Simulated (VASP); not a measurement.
Input of a VASP 6.6.1 run:

The input INCAR:

```
SYSTEM = Y2Ti2O7
PREC = Accurate
ENCUT = 520
EDIFF = 1E-8
ISMEAR = 0
SIGMA = 0.01
LREAL = .False.
LASPH = .True.
NELM = 120
ALGO = Normal
ISIF = 2
LWAVE = .False.
LCHARG = .False.
GGA = PS
LEFG = .True.
NBANDS = 105
GGA_COMPAT = .False.
```

KPOINTS

```
regular mesh
0
Gamma
  4 4 4
  0 0 0
```

File POSCAR:

```
Y2Ti2O7
1.0
    0.0000000000      5.0234440146      5.0234440146
    5.0234440146      0.0000000000      5.0234440146
    5.0234440146      5.0234440146      0.0000000000
Y Ti O
4 4 14
Direct
    0.1250000000      0.1250000000      0.1250000000
    0.6250000000      0.1250000000      0.1250000000
    0.1250000000      0.1250000000      0.6250000000
    0.1250000000      0.6250000000      0.1250000000
    0.6250000000      0.6250000000      0.6250000000
    0.1250000000      0.6250000000      0.6250000000
    0.6250000000      0.6250000000      0.1250000000
    0.6250000000      0.1250000000      0.6250000000
    0.5446094793      0.9553905207      0.9553905207
    0.7053905207      0.2946094793      0.7053905207
    0.9553905207      0.5446094793      0.5446094793
    0.2946094793      0.7053905207      0.2946094793
    0.9553905207      0.5446094793      0.9553905207
    0.7053905207      0.7053905207      0.2946094793
    0.5446094793      0.9553905207      0.5446094793
    0.2946094793      0.2946094793      0.7053905207
    0.7053905207      0.2946094793      0.2946094793
    0.9553905207      0.9553905207      0.5446094793
    0.2946094793      0.7053905207      0.7053905207
    0.5446094793      0.5446094793      0.9553905207
    0.0000000000      0.0000000000      0.0000000000
    0.2500000000      0.2500000000      0.2500000000
```

Potentials or basis: VASP PAW PBE potentials, release 64 (Y_sv, Ti_sv, O).

The run is started by

```bash
$ cat potpaw_PBE.64/Y_sv/POTCAR potpaw_PBE.64/Ti_sv/POTCAR potpaw_PBE.64/O/POTCAR > POTCAR
$ mpirun -np 1 vasp_std > vasp.out
```

Problem. Estimate the largest force.

Solution. 0.026 eV/Å.

Problem. Estimate the pressure.

Solution. 0.3 GPa.

Problem. Estimate the band gap on the k mesh.

Solution. 2.84 eV.

Forces on the atoms (eV/Å):
```
Y    0.000  0.000  0.000
Y    0.000  0.000  0.000
Y    0.000  0.000  0.000
Y    0.000  0.000  0.000
Ti   0.000  0.000  0.000
Ti   0.000  0.000  0.000
Ti   0.000  0.000  0.000
Ti   0.000  0.000  0.000
O    0.026  0.000  0.000
O    0.000  0.026  0.000
O   -0.026  0.000  0.000
O    0.000 -0.026  0.000
O    0.000  0.026  0.000
O    0.000  0.000  0.026
O    0.000 -0.026  0.000
O    0.000  0.000 -0.026
O   -0.026  0.000  0.000
O    0.000  0.000  0.026
O    0.026  0.000  0.000
O    0.000  0.000 -0.026
O    0.000  0.000  0.000
O    0.000  0.000  0.000
```

Caveat: without QUAD_EFG the Cq values of the log hold for a quadrupole moment of 1 mb, not for the nuclei; the PAW data sets were made with another functional, which shifts forces and pressure a little. A k mesh can miss the band edges.

Run time: the VASP run behind this (22 atoms in its input) needed 13 min of wall time on one MPI rank of virtual AMD Turin. The host was shared with other jobs, which can slow a run.
